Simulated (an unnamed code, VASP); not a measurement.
# Two plane-wave programs on MnCu

```xyz
2
Lattice="-1.8984 -1.8984 -3.6432 -1.8984 -3.6432 -1.8984 -3.6432 -1.8984 -1.8984" Properties=species:S:1:pos:R:3 pbc="T T T"
Mn   -5.5416   -3.7968   -5.5416
Cu   -3.7200   -3.7200   -3.7200
```

Alike in both runs: functional PBE; k mesh 18 × 18 × 18; occupations gaussian, width 0.1 eV; no spin polarisation.

The unnamed code relaxed the structure, and its values are those at the end. VASP's run is a single point on that final structure, the one shown.

|  | VASP | unnamed code |
| --- | --- | --- |
| version | VASP 6.6.1 | unnamed code |
| potentials or method | VASP PAW PBE potentials, release 64 (Mn_pv, Cu) | scalar-relativistic, plane waves, PAW |
| plane-wave cutoff (eV) | 520 | 420 |
| valence electrons in the cell | 24 | 34 |

```csv
,VASP,unnamed code,unnamed code less VASP
gap on the k mesh at the Fermi level (eV),none,none,-
pressure (GPa),0.3,0.0,-0.28
```

A gap of «none» marks a metal or a gap that the smearing closes. The functional is the same, so the differences come from potentials, cutoffs and numerics. VASP's potentials hold 24 valence electrons a cell and the unnamed code's 34, so a difference there can come from the potentials and not from the codes.

Time and hardware:

- unnamed code: 131 s of wall time on 1 thread of an Arm Neoverse V2, started by `dft run input.yaml --threads 1 --pin off --max-ram 2560MiB --backend cpu --events-out ev --progress --plain --runs-dir out`.

Each time is that of a single run on a host shared with other jobs, which can slow it. The unnamed code's time covers its whole relaxation, of 8 steps. The unnamed code was a development build.
